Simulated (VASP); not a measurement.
Runs of VASP 6.6.1 on SbMo3. The structure is that of space group Fm-3m (No. 225), or close to it. The cells are those of the table. 

```tsv
task	cell	k mesh	gap on the mesh (eV)	pressure (GPa)	relaxed volume (Å³/atom)
relaxation of cell and atoms	relaxed from a = 4.883 Å, angles 60.0°, 4 atoms	4 × 4 × 4	none	0.0	(a)
single point	a = 4.883 Å, angles 60.0°, 4 atoms	4 × 4 × 4	none	-26.3	-
relaxation of cell and atoms	relaxed from a = 4.572 Å, angles 60.0°, 4 atoms	6 × 6 × 6	none	0.0	16.78
single point	a = 4.561 Å, angles 60.0°, 4 atoms	6 × 6 × 6	none	0.2	-
```

Alike in all rows: level PBE; potentials or basis VASP PAW PBE potentials, release 64 (Sb, Mo_sv); no spin polarisation; cutoff (eV) 500; smearing gaussian 0.1 eV.

Task: Estimate the missing entries.

Result: (a) 16.89.

Caveats: some runs use coarse meshes; spin-orbit coupling is left out, which moves the levels of the heavy elements; the volume moved by over 15 % at a fixed basis, so the end points are rough (at least some runs).

A k mesh can miss the band edges, and the runs leave out spin-orbit coupling on Mo, Sb.

A gap of «none» marks levels without a gap at the run's occupations.

Wall-clock times with 4 atoms in the input: PBE single point (2 runs), 30 to 32 s each; PBE cell relaxation (2 runs), 61 to 92 s each. They ran on one MPI rank of Intel Xeon 8481C. Launch command: `mpirun -np 1 vasp_std > vasp.out`. Each time covers all that its run computed. The hosts were shared with other jobs.
